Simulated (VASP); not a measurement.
Crystal: Ge2Sb2Te.

```
Ge Sb Te
1.0
     8.23806    0.00000    0.00000
     0.00000    8.23806    0.00000
     0.00000    0.00000    3.67104
Ge Sb Te
4 4 2
Cartesian
  2.8949 1.2242 0.0000
  1.2242 5.3432 0.0000
  7.0139 2.8949 0.0000
  5.3432 7.0139 0.0000
  5.3175 1.1985 1.8355
  2.9206 7.0396 1.8355
  7.0396 5.3175 1.8355
  1.1985 2.9206 1.8355
  4.1190 4.1190 0.0000
  0.0000 0.0000 0.0000
```

The cell was generated, and may not be a known phase.

* Program: VASP 6.6.1
* Task: relaxation of cell and atoms
* Functional: PBE
* Potentials or basis: VASP PAW PBE potentials, release 64 (Ge_d, Sb, Te)
* Cutoff: 600 eV
* k mesh: 2 × 2 × 6
* Occupations: gaussian, width 0.1 eV
* Spin: no spin polarisation

At the start: pressure -0.3 GPa; volume 24.91 Å³/atom.

Task: Where does the relaxation end?

Result: Over 7 steps the energy falls by 6.9 meV/atom and the volume is 24.64 Å³/atom (-1.1 %); space group P4/mbm (No. 127, to 0.1 Å) before and after.

Step by step:
```
step  energy change (eV)  largest force (eV/Å)  pressure (GPa)  volume (Å³)
   1              0.0000                0.2665           -0.34       249.14
   2             -0.0314                0.2522           -0.03       247.22
   3             -0.0444                0.1970            0.37       245.29
   4             -0.0639                0.0894            0.05       246.60
   5             -0.0687                0.0016           -0.19       247.76
   6             -0.0687                0.0069           -0.18       247.69
   7             -0.0693                0.0127            0.13       246.39
```

Final structure:
```
Ge Sb Te
1.0
     8.23987    0.00000    0.00000
     0.00000    8.23987    0.00000
     0.00000    0.00000    3.62900
Ge Sb Te
4 4 2
Direct
  0.34741 0.15259 0.00000
  0.15259 0.65259 0.00000
  0.84741 0.34741 0.00000
  0.65259 0.84741 0.00000
  0.65088 0.15088 0.50000
  0.34912 0.84912 0.50000
  0.84912 0.65088 0.50000
  0.15088 0.34912 0.50000
  0.50000 0.50000 0.00000
  0.00000 0.00000 0.00000
```

Caveat: the k points lie up to 0.38 Å⁻¹ apart in the final cell, too coarse for converged energies and pressures of a metal.

The PBE cell relaxation behind this (10 atoms in its input) took 43 min on one MPI rank of Intel Xeon 8259CL. Launch command: `mpirun -np 1 vasp_std > vasp.out`. The host was shared with other jobs, which can slow a run.
